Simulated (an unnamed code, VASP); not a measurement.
**Fe in VASP and in the unnamed code**

```
Fe
1.0
     0.00000    1.70303    1.70303
     1.70303    0.00000    1.70303
     1.70303    1.70303    0.00000
Fe
1
Direct
  0.00000 0.00000 0.00000
```

Alike in both runs: task relaxation of cell and atoms; functional PBEsol; k mesh 20 × 20 × 20; occupations gaussian, width 0.1 eV; collinear spin.

|  | VASP | unnamed code |
| --- | --- | --- |
| version | VASP 6.6.1 | unnamed code |
| potentials or method | VASP PAW PBE potentials, release 64 (Fe) | scalar-relativistic, plane waves, PAW |
| plane-wave cutoff (eV) | 600 | 420 |
| valence electrons in the cell | 8 | 16 |

VASP gave:

- gap on the k mesh at the Fermi level, each at its own relaxed structure (eV): none
- net moment per atom (μB): 0.22
- size of the moment on the site where the two differ most (μB): 0.22
- relaxed volume (Å³/atom): 9.87
- relaxed length of the cell vector where the two differ most in proportion (Å): 2.407

Task: What did the unnamed code give for the same quantities?

Result: gap on the k mesh at the Fermi level, each at its own relaxed structure (eV): none; net moment per atom (μB): 0.20; size of the moment on the site where the two differ most (μB): 0.20; relaxed volume (Å³/atom): 9.88; relaxed length of the cell vector where the two differ most in proportion (Å): 2.408.

VASP's potentials were made for PBE, not for PBEsol. Site moments also hang on the region over which each program counts them. A gap of «none» marks a metal or a gap that the smearing closes. VASP's potentials hold 8 valence electrons a cell and the unnamed code's 16, so a difference there can come from the potentials and not from the codes.

Cost of the runs:

- unnamed code: 23 s of wall time on 1 thread of a virtual AMD Turin (Zen 5), started by `dft run input.yaml --threads 1 --pin off --max-ram 2560MiB --backend cpu --events-out ev --progress --plain --runs-dir out`.

Each run was timed once on a host shared with other jobs, which can slow it. The unnamed code's time covers its whole relaxation, of 2 steps. The unnamed code was a development build. These times show the scale of the cost.
